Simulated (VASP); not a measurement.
# Si8O in VASP: single point with PBE+D3(BJ)

Aim: the single point of Si8O with PBE+D3(BJ).

All numbers are computed with VASP 6.6.1; they aren't measurements. Logs are shortened: lines on timing, memory, paths and dates and some standing lists are left out, and cuts for length are marked.

### Step 1. The cell of the first run

The cell holds a slab with vacuum, 9 atoms: a = 3.816 Å, b = 6.313 Å, c = 21.332 Å, α = 90.00°, β = 90.00°, γ = 90.00°.

### Step 2. Single point, PBE+D3(BJ), collinear spin, ferromagnetic start

Input file INCAR:

```
PREC     = Accurate       # precision mode
ENCUT    = 640            # plane-wave cutoff, eV
EDIFF    = 1E-6           # SCF threshold, eV
ISMEAR   = 0              # smearing method
SIGMA    = 0.05           # smearing width, eV
LREAL    = False          # projectors in reciprocal space
LASPH    = True           # aspherical terms in the spheres
NELM     = 300            # most SCF steps
ALGO     = Normal         # electronic algorithm
ISIF     = 2              # what is computed and relaxed
LWAVE    = False          # write WAVECAR
LCHARG   = False          # write CHGCAR
ISPIN    = 2              # spin polarisation
MAGMOM   = 0 0 0 0 0 0 0 0 2 # initial moments
LORBIT   = 11             # projections on sites
LDIPOL   = True         
IDIPOL   = 3            
DIPOL    = 0.5 0.5 0.313
GGA      = PE             # functional
IVDW     = 12             # dispersion correction
NBANDS   = 33             # bands
GGA_COMPAT= False        
NELMDL   = -8           
AMIX     = 0.1          
BMIX     = 1E-4         
AMIX_MAG = 0.4          
BMIX_MAG = 1E-4         
KPAR     = 4
```

Input file KPOINTS:

```
Automatic mesh
0
Gamma
  7 4 1
```

Input file POSCAR:

```
Si8O
1.0
    3.8155170209      0.0000000000      0.0000000000
    0.0000000000      6.3129357835      0.0000000000
    0.0000000000      0.0000000000     21.3318711348
Si O
8 1
Direct
    0.0000000000      0.9369021389      0.1875128522
    0.0000000000      0.5630978611      0.1875128522
    0.5000000000      0.4369021389      0.2391466205
    0.5000000000      0.0630978611      0.2391466205
    0.5000000000      0.9332664455      0.3430438269
    0.5000000000      0.5667335545      0.3430438269
    0.0000000000      0.4266292811      0.3858954089
    0.0000000000      0.0733707189      0.3858954089
    0.5000000000      1.2599626144      0.5030909416
```

Potentials or basis: VASP PAW PBE potentials, release 64 (Si, O).

On the command line:

```console
cat potpaw_PBE.64/Si/POTCAR potpaw_PBE.64/O/POTCAR > POTCAR
mpirun -np 4 vasp_std > vasp.out
```

OUTCAR:

```text
PREC = Accurate
   ENCUT = 640
   EDIFF = 1E-6
   ISMEAR = 0
   LREAL = False
   LASPH = True
   NELM = 300
   ISIF = 2
   ISPIN = 2
   LORBIT = 11
   GGA = PE
   IVDW = 12
   NELMDL = -8
   AMIX = 0.1
   AMIX_MAG = 0.4
 IVDW          = 12

 ion  position               nearest neighbor table
   1  0.000  0.937  0.188-   4 2.34   4 2.34   2 2.36
   2  0.000  0.563  0.188-   3 2.34   3 2.34   1 2.36
   3  0.500  0.437  0.239-   2 2.34   2 2.34   4 2.36   6 2.36
   4  0.500  0.063  0.239-   1 2.34   1 2.34   3 2.36   5 2.36
   5  0.500  0.933  0.343-   8 2.29   8 2.29   6 2.31   4 2.36
   6  0.500  0.567  0.343-   7 2.29   7 2.29   5 2.31   3 2.36
   7  0.000  0.427  0.386-   8 2.23   6 2.29   6 2.29
   8  0.000  0.073  0.386-   7 2.23   5 2.29   5 2.29
   9  0.500  0.260  0.503-

  LATTYP: Found a simple orthorhombic cell.
 ALAT       =     3.8155170209
 B/A-ratio  =     1.6545426869
 C/A-ratio  =     5.5908205934

  Lattice vectors:

 A1 = (   3.8155170209,   0.0000000000,   0.0000000000)
 A2 = (   0.0000000000,   6.3129357835,   0.0000000000)
 A3 = (   0.0000000000,   0.0000000000,  21.3318711348)

Analysis of symmetry for initial positions (statically):
=====================================================================
 Subroutine PRICEL returns:
 Original cell was already a primitive cell.

 Routine SETGRP: Setting up the symmetry group for a
 simple orthorhombic supercell.

 Subroutine GETGRP returns: Found  2 space group operations
 (whereof  2 operations were pure point group operations)
 out of a pool of  8 trial point group operations.

The static configuration has the point symmetry C_1h.

Analysis of symmetry for dynamics (positions and initial velocities):
=====================================================================
 Subroutine PRICEL returns:
 Original cell was already a primitive cell.

 Routine SETGRP: Setting up the symmetry group for a
 simple orthorhombic supercell.

 Subroutine GETGRP returns: Found  2 space group operations
 (whereof  2 operations were pure point group operations)
 out of a pool of  8 trial point group operations.

The dynamic configuration has the point symmetry C_1h.

Analysis of structural, dynamic, and magnetic symmetry:
=====================================================================
 Subroutine PRICEL returns:
 Original cell was already a primitive cell.

 Routine SETGRP: Setting up the symmetry group for a
 simple orthorhombic supercell.

 Subroutine GETGRP returns: Found  2 space group operations
 (whereof  2 operations were pure point group operations)
 out of a pool of  8 trial point group operations.

The overall configuration has the point symmetry C_1h.

 Subroutine INISYM returns: Found  2 space group operations
 (whereof  2 operations are pure point group operations),
 and found     1 'primitive' translations

----------------------------------------------------------------------------------------

                                     Primitive cell

  volume of cell :     513.8232

  direct lattice vectors                    reciprocal lattice vectors
     3.815517021  0.000000000  0.000000000     0.262087679  0.000000000  0.000000000
     0.000000000  6.312935784  0.000000000     0.000000000  0.158404906  0.000000000
     0.000000000  0.000000000 21.331871135     0.000000000  0.000000000  0.046878213

  length of vectors
     3.815517021  6.312935784 21.331871135     0.262087679  0.158404906  0.046878213

  position of ions in fractional coordinates (direct lattice)
     0.000000000  0.936902139  0.187512852
     0.000000000  0.563097861  0.187512852
     0.500000000  0.436902139  0.239146621
     0.500000000  0.063097861  0.239146621
     0.500000000  0.933266446  0.343043827
     0.500000000  0.566733554  0.343043827
     0.000000000  0.426629281  0.385895409
     0.000000000  0.073370719  0.385895409
     0.500000000  0.259962614  0.503090942

  ion indices of the primitive-cell ions
   primitive index   ion index
                 1           1
                 2           2
                 3           3
                 4           4
                 5           5
[... 52 lines left out ...]
   NGXF,Y,Z  is equivalent  to a cutoff of  27.89, 28.44, 28.06 a.u.
 SYSTEM =  unknown system
   PREC   = accura    normal or accurate (medium, high low for compatibility)
   ISTART =      0    job   : 0-new  1-cont  2-samecut
   ICHARG =      2    charge: 1-file 2-atom 10-const
   ISPIN  =      2    spin polarized calculation?
   LNONCOLLINEAR =      F non collinear calculations
   LSORBIT =      F    spin-orbit coupling
   LASPH  =      T    aspherical Exc in radial PAW
   ENCUT  =  640.0 eV  47.04 Ry    6.86 a.u.   7.87 13.02 44.00*2*pi/ulx,y,z
   NELM   =    300;   NELMIN=  2; NELMDL= -8     # of ELM steps
   EDIFF  = 0.1E-05   stopping-criterion for ELM
   LREAL  =      F    real-space projection
[... 7 lines left out ...]
   TEBEG  =    0.0;   TEEND  =   0.0 temperature during run
   PSTRESS=    0.0 pullay stress
   NELECT =      38.0000    total number of electrons
   NUPDOWN=      -1.0000    fix difference up-down
   EMIN   =  10.00;   EMAX   =-10.00  energy-range for DOS
   EFERMI =   0.00;   METHOD = LEGACY
   ISMEAR =     0;   SIGMA  =   0.05  broadening in eV -4-tet -1-fermi 0-gaus
   EFERMI_NEDOS =   21; number of points for ismear=-14 and -15
   IALGO  =     38    algorithm
   IMIX   =      4    mixing-type and parameters
     AMIX     =   0.10;   BMIX     =  0.00
     AMIX_MAG =   0.40;   BMIX_MAG =  0.00
  volume/ion in A,a.u.               =      57.09       385.27
  Fermi-wavevector in a.u.,A,eV,Ry     =   0.687171  1.298565  6.424724  0.472204
  Thomas-Fermi vector in A             =   1.767609
   LORBIT       =     11    0 simple, 1 ext, 2 COOP (PROOUT), +10 PAW based schemes
   GGA     = PE    functional components
   LHFCALC =     F    Hartree Fock is set to
   AEXX    =    0.0000 exact exchange contribution
   IVDW    =    12    specifies the selected vdW correction
   LEPSILON=     F    determine dielectric tensor
   LRPA    =     F    only Hartree local field effects (RPA)
 spin polarized calculation
 Gauss-broadening in eV      SIGMA  =   0.05
  energy-cutoff  :      640.00
  volume of cell :      513.82
 maximum number of plane-waves:     18923
 NGX is ok and might be reduce to    32

 dipolmoment           0.000000      0.000000     -0.000020 electrons x Angstroem

 number of electron      38.0000003 magnetization       0.0288568

 number of electron      38.0000006 magnetization      -1.5282604

 dipolmoment           0.000000      0.000000      0.293127 electrons x Angstroem

 Free energy of the ion-electron system (eV)
  ---------------------------------------------------
  ext. energy  EPLUGINS =         0.00000000
  ---------------------------------------------------
  free energy    TOTEN  =       -41.91924604 eV

  energy without entropy =      -41.91357435  energy(sigma->0) =      -41.91641019

 E-fermi :  -2.0066     XC(G=0):  -3.9123

 val. band max:       -2.0074903141   @ k =   0.1429   0.2500   0.0000
 cond. band min:      -1.9655347537   @ k =   0.4286   0.2500   0.0000
 fundamental gap:      0.0419555604
 Fermi energy:        -2.0065936255

 spin component 1

 k-point     1 :       0.0000    0.0000    0.0000
  band No.  band energies     occupation
      1     -16.7439      1.00000
      2     -13.6898      1.00000
      3     -12.3706      1.00000
      4     -11.3343      1.00000
      5      -9.9322      1.00000
      6      -9.2440      1.00000
[... 397 lines left out ...]
     30       2.9173      0.00000
     31       3.1163      0.00000
 Fermi energy:        -2.0065936255

 spin component 2

 k-point     1 :       0.0000    0.0000    0.0000
  band No.  band energies     occupation
      1     -19.4795      1.00000
      2     -13.6914      1.00000
      3     -12.3631      1.00000
      4     -11.3318      1.00000
      5      -9.9239      1.00000
      6      -9.2440      1.00000
[... 397 lines left out ...]
     30       2.9168      0.00000
     31       3.1234      0.00000
 [bands above 31 left out]

------------------------ aborting loop because EDIFF is reached ----------------------------------------

 vacuum level on the upper side and lower side of the slab       (xc-potential included)         1.057        -1.099

 Edisp (eV)   -2.17437

 E8    (eV) :    -0.9353

  FORCE on cell =-STRESS in cart. coord.  units (eV):
  Direction    XX          YY          ZZ          XY          YZ          ZX
  --------------------------------------------------------------------------------------
  -------------------------------------------------------------------------------------
  Total       1.05627    -0.42585    -3.12432     0.00000     0.02729     0.00000
  in kB       3.29360    -1.32785    -9.74210     0.00000     0.08510     0.00000
  external pressure =       -2.59 kB  Pullay stress =        0.00 kB

 VOLUME and BASIS-vectors are now :
 -----------------------------------------------------------------------------
  energy-cutoff  :      640.00
  volume of cell :      513.82
      direct lattice vectors                 reciprocal lattice vectors
     3.815517021  0.000000000  0.000000000     0.262087679  0.000000000  0.000000000
     0.000000000  6.312935784  0.000000000     0.000000000  0.158404906  0.000000000
     0.000000000  0.000000000 21.331871135     0.000000000  0.000000000  0.046878213

 POSITION                                       TOTAL-FORCE (eV/Angst)
 -----------------------------------------------------------------------------------
      0.00000      5.91460      4.00000         0.000000     -0.621949      0.574388
      0.00000      3.55480      4.00000         0.000000      0.620769      0.569810
      1.90776      2.75814      5.10144         0.000000     -0.080083     -0.609851
      1.90776      0.39833      5.10144         0.000000      0.084247     -0.618091
      1.90776      5.89165      7.31777         0.000000     -0.088143      0.112475
      1.90776      3.57775      7.31777         0.000000      0.092254      0.108632
      0.00000      2.69328      8.23187         0.000000     -0.071935      0.359343
      0.00000      0.46318      8.23187         0.000000      0.049993      0.292977
      1.90776      1.64113     10.73187         0.000000      0.014846     -0.789682
 -----------------------------------------------------------------------------------
    total drift:                               -0.000000     -0.000361     -0.006421

  FREE ENERGIE OF THE ION-ELECTRON SYSTEM (eV)
  ---------------------------------------------------
  free  energy   TOTEN  =       -44.0936141920 eV

  energy  without entropy=      -44.0879424969  energy(sigma->0) =      -44.09077834

 vacuum level on the upper side and lower side of the slab         4.872         2.670

 total charge

# of ion       s       p       d       tot
------------------------------------------
    1        0.793   0.848   0.000   1.641
    2        0.793   0.848   0.000   1.641
    3        0.762   0.906   0.000   1.668
    4        0.763   0.905   0.000   1.668
    5        0.760   0.945   0.000   1.705
    6        0.761   0.945   0.000   1.705
    7        0.790   0.879   0.000   1.669
    8        0.791   0.882   0.000   1.672
    9        1.611   3.006   0.000   4.617
--------------------------------------------------
tot          7.823  10.164   0.000  17.987

 magnetization (x)

# of ion       s       p       d       tot
------------------------------------------
    1        0.006   0.014   0.000   0.020
    2        0.006   0.014   0.000   0.020
    3        0.001   0.004   0.000   0.005
    4        0.001   0.003   0.000   0.004
    5        0.002   0.001   0.000   0.003
    6        0.002   0.001   0.000   0.003
    7       -0.003  -0.003   0.000  -0.006
    8       -0.004  -0.010   0.000  -0.013
    9       -0.014  -1.252   0.000  -1.266
--------------------------------------------------
tot         -0.003  -1.227   0.000  -1.229
```

Wall time 41 min (4 MPI ranks of Intel Xeon Platinum 8259CL at 2.50GHz (Skylake/Cascade Lake), shared host); peak memory 1.2 GiB.

Results:

* Free energy: -44.0936 eV
* Largest force: 0.847 eV/Å
* Net moment: -1.53 μB per cell
* Site moments: Si +0.02, +0.01, +0.00, -0.01 (each value once); O -1.27 μB
* Valence electrons inside the program's atomic spheres: Si 1.64, 1.67, 1.71 (each value once); O 4.62
* Dispersion energy per atom: -0.242 eV

Forces on the atoms (eV/Å):
```
Si   0.000 -0.622  0.574
Si   0.000  0.621  0.570
Si   0.000 -0.080 -0.610
Si   0.000  0.084 -0.618
Si   0.000 -0.088  0.112
Si   0.000  0.092  0.109
Si   0.000 -0.072  0.359
Si   0.000  0.050  0.293
O    0.000  0.015 -0.790
```
